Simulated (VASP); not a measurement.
# Al3N (Im-3m) in VASP: relaxation of cell and atoms with PBE

Aim: the relaxation of cell and atoms of Al3N with PBE.

Program: VASP 6.6.1. These are calculated values, not measurements. Logs are shortened: lines on timing, memory, paths and dates and some standing lists are left out, and cuts for length are marked.

## (1) The cell of the first run

The structure is cubic, space group Im-3m (No. 229). The conventional cell has a = 4.986 Å, b = 4.986 Å, c = 4.986 Å, α = 90.00°, β = 90.00°, γ = 90.00°. Al (site symmetry 4/mmm) has 4 Al at 2.49 Å and 2 N at 2.49 Å within 3.3 Å. N (site symmetry m-3m) has 6 Al at 2.49 Å within 3.3 Å.

The cell was generated, and may not be a known phase.

## (2) Relaxation of cell and atoms, PBE

INCAR

```
SYSTEM = Al3N
ALGO = Normal ; EDIFF = 1E-7
EDIFFG = -0.08 ; ENCUT = 600
GGA = PE ; GGA_COMPAT = .False.
IBRION = 2 ; ISIF = 3
ISMEAR = 0 ; LASPH = .True.
LCHARG = .False. ; LREAL = .False.
LWAVE = .False. ; NELM = 120
NELMIN = 4 ; NSW = 36
PREC = Accurate ; SIGMA = 0.2
```

KPOINTS

```
k-points
0
Gamma
  6 6 6
  0 0 0
```

POSCAR

```
Al3N
1.0
   -2.4932441200      2.4932441200      2.4932441200
    2.4932441200     -2.4932441200      2.4932441200
    2.4932441200      2.4932441200     -2.4932441200
Al N
3 1
Direct
    0.0000000000      0.5000000000      0.5000000000
    0.5000000000      0.0000000000      0.5000000000
    0.5000000000      0.5000000000      0.0000000000
    0.0000000000      0.0000000000      0.0000000000
```

Potentials or basis: VASP PAW PBE potentials, release 64 (Al, N).

Started as:

```
$ cat potpaw_PBE.64/Al/POTCAR potpaw_PBE.64/N/POTCAR > POTCAR
$ mpirun -np 1 vasp_std > vasp.out
```

OUTCAR:

```text
SYSTEM = Al3N
   EDIFF = 1E-7
   EDIFFG = -0.08
   ENCUT = 600
   GGA = PE
   IBRION = 2
   ISIF = 3
   ISMEAR = 0
   LASPH = .True.
   LREAL = .False.
   NELM = 120
   NELMIN = 4
   NSW = 36
   PREC = Accurate

 ion  position               nearest neighbor table
   1  0.000  0.500  0.500-   2 2.49   3 2.49   4 2.49   4 2.49   3 2.49   2 2.49
   2  0.500  0.000  0.500-   1 2.49   3 2.49   4 2.49   3 2.49   4 2.49   1 2.49
   3  0.500  0.500  0.000-   1 2.49   2 2.49   4 2.49   2 2.49   1 2.49   4 2.49
   4  0.000  0.000  0.000-   1 2.49   2 2.49   3 2.49   1 2.49   2 2.49   3 2.49

  LATTYP: Found a body centered cubic cell.
 ALAT       =     4.9864882400

  Lattice vectors:

 A1 = (  -2.4932441200,   2.4932441200,   2.4932441200)
 A2 = (   2.4932441200,  -2.4932441200,   2.4932441200)
 A3 = (   2.4932441200,   2.4932441200,  -2.4932441200)

Analysis of symmetry for initial positions (statically):
=====================================================================
 Subroutine PRICEL returns:
 Original cell was already a primitive cell.

 Routine SETGRP: Setting up the symmetry group for a
 body centered cubic supercell.

 Subroutine GETGRP returns: Found 48 space group operations
 (whereof 48 operations were pure point group operations)
 out of a pool of 48 trial point group operations.

The static configuration has the point symmetry O_h .

Analysis of symmetry for dynamics (positions and initial velocities):
=====================================================================
 Subroutine PRICEL returns:
 Original cell was already a primitive cell.

 Routine SETGRP: Setting up the symmetry group for a
 body centered cubic supercell.

 Subroutine GETGRP returns: Found 48 space group operations
 (whereof 48 operations were pure point group operations)
 out of a pool of 48 trial point group operations.

The dynamic configuration has the point symmetry O_h .

 Subroutine INISYM returns: Found 48 space group operations
 (whereof 48 operations are pure point group operations),
 and found     1 'primitive' translations

----------------------------------------------------------------------------------------

                                     Primitive cell

  volume of cell :      61.9947

  direct lattice vectors                    reciprocal lattice vectors
    -2.493244120  2.493244120  2.493244120     0.000000000  0.200541935  0.200541935
     2.493244120 -2.493244120  2.493244120     0.200541935  0.000000000  0.200541935
     2.493244120  2.493244120 -2.493244120     0.200541935  0.200541935  0.000000000

  length of vectors
     4.318425492  4.318425492  4.318425492     0.283609124  0.283609124  0.283609124

  position of ions in fractional coordinates (direct lattice)
     0.000000000  0.500000000  0.500000000
     0.500000000  0.000000000  0.500000000
     0.500000000  0.500000000  0.000000000
     0.000000000  0.000000000  0.000000000

  ion indices of the primitive-cell ions
   primitive index   ion index
                 1           1
                 2           2
                 3           3
                 4           4

----------------------------------------------------------------------------------------

 KPOINTS: k-points

Automatic generation of k-mesh.
 Grid dimensions read from file:
 generate k-points for:    6    6    6

 Generating k-lattice:

  Cartesian coordinates                     Fractional coordinates (reciprocal lattice)
     0.000000000  0.033423656  0.033423656     0.166666667  0.000000000  0.000000000
     0.033423656  0.000000000  0.033423656     0.000000000  0.166666667  0.000000000
     0.033423656  0.033423656  0.000000000     0.000000000  0.000000000  0.166666667

  Length of vectors
     0.047268187  0.047268187  0.047268187

  Shift w.r.t. Gamma in fractional coordinates (k-lattice)
     0.000000000  0.000000000  0.000000000

 Subroutine IBZKPT returns following result:
 ===========================================

 Found     16 irreducible k-points:

 Following reciprocal coordinates:
            Coordinates               Weight
  0.000000  0.000000  0.000000      1.000000
  0.166667  0.000000  0.000000     12.000000
  0.333333  0.000000  0.000000     12.000000
  0.500000  0.000000  0.000000      6.000000
  0.166667  0.166667  0.000000     24.000000
  0.333333  0.166667 -0.000000     48.000000
[... 8 lines left out ...]
  0.500000  0.500000  0.333333     12.000000
  0.500000  0.500000  0.500000      1.000000
   k-points           NKPTS =     16   k-points in BZ     NKDIM =     16   number of bands    NBANDS=     11
   number of dos      NEDOS =    301   number of ions     NIONS =      4
   total plane-waves  NPLWV =  46656
   dimension x,y,z NGX =    36 NGY =   36 NGZ =   36
   dimension x,y,z NGXF=    72 NGYF=   72 NGZF=   72
   ions per type =               3   1
   NGX,Y,Z   is equivalent  to a cutoff of  13.86, 13.86, 13.86 a.u.
   NGXF,Y,Z  is equivalent  to a cutoff of  27.72, 27.72, 27.72 a.u.
 SYSTEM =  Al3N
   PREC   = accura    normal or accurate (medium, high low for compatibility)
   ISTART =      0    job   : 0-new  1-cont  2-samecut
   ICHARG =      2    charge: 1-file 2-atom 10-const
   ISPIN  =      1    spin polarized calculation?
   LNONCOLLINEAR =      F non collinear calculations
   LSORBIT =      F    spin-orbit coupling
   LASPH  =      T    aspherical Exc in radial PAW
   ENCUT  =  600.0 eV  44.10 Ry    6.64 a.u.   8.62  8.62  8.62*2*pi/ulx,y,z
   NELM   =    120;   NELMIN=  4; NELMDL= -5     # of ELM steps
   EDIFF  = 0.1E-06   stopping-criterion for ELM
   LREAL  =      F    real-space projection
   EDIFFG = -.8E-01   stopping-criterion for IOM
   NSW    =     36    number of steps for IOM
   IBRION =      2    ionic relax: 0-MD 1-quasi-New 2-CG
   NFREE  =      1    steps in history (QN), initial steepest desc. (CG)
   ISIF   =      3    stress and relaxation
   ISYM   =      2    0-nonsym 1-usesym 2-fastsym
   POTIM  = 0.5000    time-step for ionic-motion
   TEBEG  =    0.0;   TEEND  =   0.0 temperature during run
   PSTRESS=    0.0 pullay stress
   NELECT =      14.0000    total number of electrons
   NUPDOWN=      -1.0000    fix difference up-down
   EMIN   =  10.00;   EMAX   =-10.00  energy-range for DOS
   EFERMI =   0.00;   METHOD = LEGACY
   ISMEAR =     0;   SIGMA  =   0.20  broadening in eV -4-tet -1-fermi 0-gaus
   EFERMI_NEDOS =   21; number of points for ismear=-14 and -15
   IALGO  =     38    algorithm
   IMIX   =      4    mixing-type and parameters
     AMIX     =   0.40;   BMIX     =  1.00
     AMIX_MAG =   1.60;   BMIX_MAG =  1.00
  volume/ion in A,a.u.               =      15.50       104.59
  Fermi-wavevector in a.u.,A,eV,Ry     =   0.996933  1.883931 13.522500  0.993876
  Thomas-Fermi vector in A             =   2.129055
   LORBIT       =      0    0 simple, 1 ext, 2 COOP (PROOUT), +10 PAW based schemes
   GGA     = PE    functional components
   LHFCALC =     F    Hartree Fock is set to
   AEXX    =    0.0000 exact exchange contribution
   IVDW    =     0    specifies the selected vdW correction
   LEPSILON=     F    determine dielectric tensor
   LRPA    =     F    only Hartree local field effects (RPA)
 conjugate gradient relaxation of ions
 non-spin polarized calculation
 Gauss-broadening in eV      SIGMA  =   0.20
  energy-cutoff  :      600.00
  volume of cell :       61.99
 maximum number of plane-waves:      2093
 NGX is ok and might be reduce to    36

 number of electron      14.0000000 magnetization

 Free energy of the ion-electron system (eV)
  ---------------------------------------------------
  ext. energy  EPLUGINS =         0.00000000
  ---------------------------------------------------
  free energy    TOTEN  =       -16.45762511 eV

  energy without entropy =      -16.40411315  energy(sigma->0) =      -16.43086913

 E-fermi :   5.8872     XC(G=0): -10.0504

 val. band max:        5.8827546265   @ k =   0.0000   0.0000   0.0000
 cond. band min:       6.0456398939   @ k =  -0.3333   0.3333   0.1667
 fundamental gap:      0.1628852674
 Fermi energy:         5.8872367573

 k-point     1 :       0.0000    0.0000    0.0000
  band No.  band energies     occupation
      1      -7.4435      2.00000
      2      -1.1767      2.00000
      3       3.7515      2.00000
      4       3.7515      2.00000
      5       3.7515      2.00000
      6       5.8828      1.02528
      7       5.8828      1.02528
      8       5.8828      1.02528
      9       7.8340      0.00000
     10       7.8340      0.00000
     11       9.3400      0.00000

 k-point     2 :       0.1667    0.0000    0.0000
  band No.  band energies     occupation
      1      -7.3153      2.00000
      2      -1.3005      2.00000
      3       3.4249      2.00000
      4       3.5269      2.00000
      5       3.6037      2.00000
      6       4.8460      2.00000
      7       5.3616      1.99980
      8       5.6430      1.91579
      9       8.7540      0.00000
     10       8.8153      0.00000
     11       9.8365      0.00000

 k-point     3 :       0.3333    0.0000    0.0000
  band No.  band energies     occupation
      1      -7.0334      2.00000
      2      -1.4855      2.00000
      3       1.8086      2.00000
      4       3.1515      2.00000
      5       3.2375      2.00000
      6       4.6883      2.00000
      7       5.5700      1.97510
      8       5.8251      1.33964
      9       9.4689      0.00000
     10       9.5332      0.00000
     11      10.5882      0.00000
[... 155 lines left out ...]
 k-point    15 :       0.5000    0.5000    0.3333
  band No.  band energies     occupation
      1      -6.7294      2.00000
      2      -0.2984      2.00000
      3       0.5795      2.00000
      4       1.5344      2.00000
      5       2.6195      2.00000
      6       3.2345      2.00000
      7       5.8514      1.20028
      8       6.5924      0.00000
      9       7.1840      0.00000
     10      11.7868      0.00000
     11      12.2534      0.00000

 k-point    16 :       0.5000    0.5000    0.5000
  band No.  band energies     occupation
      1      -6.6809      2.00000
      2       1.1607      2.00000
      3       1.1607      2.00000
      4       1.2738      2.00000
      5       1.2738      2.00000
      6       1.2738      2.00000
      7       7.0341      0.00000
      8       7.0341      0.00000
      9       7.0341      0.00000
     10      10.9224      0.00000
     11      13.4548      0.00000

------------------------ aborting loop because EDIFF is reached ----------------------------------------

  FORCE on cell =-STRESS in cart. coord.  units (eV):
  Direction    XX          YY          ZZ          XY          YZ          ZX
  --------------------------------------------------------------------------------------
  -------------------------------------------------------------------------------------
  Total        0.1068419      0.1068419      0.1068419     -0.0000000     -0.0000000      0.0000000
  in kB        2.7612000      2.7612000      2.7612000     -0.0000000     -0.0000000      0.0000000
  external PRESSURE =       2.7612000 kB  Pullay stress =       0.0000000 kB

 VOLUME and BASIS-vectors are now :
 -----------------------------------------------------------------------------
  energy-cutoff  :      600.00
  volume of cell :       61.99
      direct lattice vectors                 reciprocal lattice vectors
    -2.493244120  2.493244120  2.493244120     0.000000000  0.200541935  0.200541935
     2.493244120 -2.493244120  2.493244120     0.200541935  0.000000000  0.200541935
     2.493244120  2.493244120 -2.493244120     0.200541935  0.200541935  0.000000000

 POSITION                                       TOTAL-FORCE (eV/Angst)
 -----------------------------------------------------------------------------------
      2.49324      0.00000      0.00000        -0.000000     -0.000000     -0.000000
      0.00000      2.49324      0.00000         0.000000      0.000000      0.000000
      0.00000      0.00000      2.49324        -0.000000     -0.000000     -0.000000
      0.00000      0.00000      0.00000        -0.000000      0.000000     -0.000000
 -----------------------------------------------------------------------------------
    total drift:                                0.000000     -0.000000     -0.000000

  FREE ENERGIE OF THE ION-ELECTRON SYSTEM (eV)
  ---------------------------------------------------
  free  energy   TOTEN  =       -16.4576251142 eV

  energy  without entropy=      -16.4041131534  energy(sigma->0) =      -16.43086913

 reached required accuracy - stopping structural energy minimisation
```

It took 16 s on 1 thread of Intel Xeon 8481C, shared host; peak memory 0.2 GiB.

Results:

```
Free energy             : -16.4576 eV
Pressure after relaxing : 0.3 GPa
Band gap on the k mesh  : zero (bands 7 and 8 overlap by 1.63 eV)
```

Final structure:
```yaml
crystal:
  lattice:
    - [-2.49324, 2.49324, 2.49324]
    - [2.49324, -2.49324, 2.49324]
    - [2.49324, 2.49324, -2.49324]
  atoms:
    - { symbol: Al, position: [0.00000, 0.50000, 0.50000] }
    - { symbol: Al, position: [0.50000, 0.00000, 0.50000] }
    - { symbol: Al, position: [0.50000, 0.50000, 0.00000] }
    - { symbol: N, position: [0.00000, 0.00000, 0.00000] }
```

Caveat: the relaxation stopped at its first step, so nothing moved.

The gap in the log of VASP goes by the Fermi energy; the results here count the filled bands.